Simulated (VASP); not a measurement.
Hf8HO16 (a cell with a defect), 25 atoms in the cell. The cell holds a defect, 25 atoms: a = 7.471 Å, b = 6.784 Å, c = 7.336 Å, α = 63.75°, β = 65.72°, γ = 61.72°. 

```yaml
Program: VASP 6.6.1
Task: single point
Functional: PBE
Potentials_or_basis: VASP PAW PBE potentials, release 64 (Hf_pv, O, H)
Cutoff: 520 eV
k_mesh: 1 × 1 × 1
Occupations: fermi-dirac, width 0.01 eV
Spin: no spin polarisation
Dipole_correction: no
Charge: -1
Further_INCAR_settings: ALGO = Normal; EDIFF = 1e-06; NBANDS = 106; NELECT = 178.0
```

Potentials or basis: VASP PAW PBE potentials, release 64 (Hf_pv, O, H).

Launch:

```sh
$ cat potpaw_PBE.64/Hf_pv/POTCAR potpaw_PBE.64/O/POTCAR potpaw_PBE.64/H/POTCAR > POTCAR
$ mpirun -np 1 vasp_gam > vasp.out
```

Hardware: 1 thread of AMD EPYC 7R13, with other jobs on the host.

Q: Estimate the wall time of this run.

A: It took 2.2 min on 1 thread of AMD EPYC 7R13 (shared host), peak memory 0.38 GiB. Counts: scf iterations 16, k points 1.
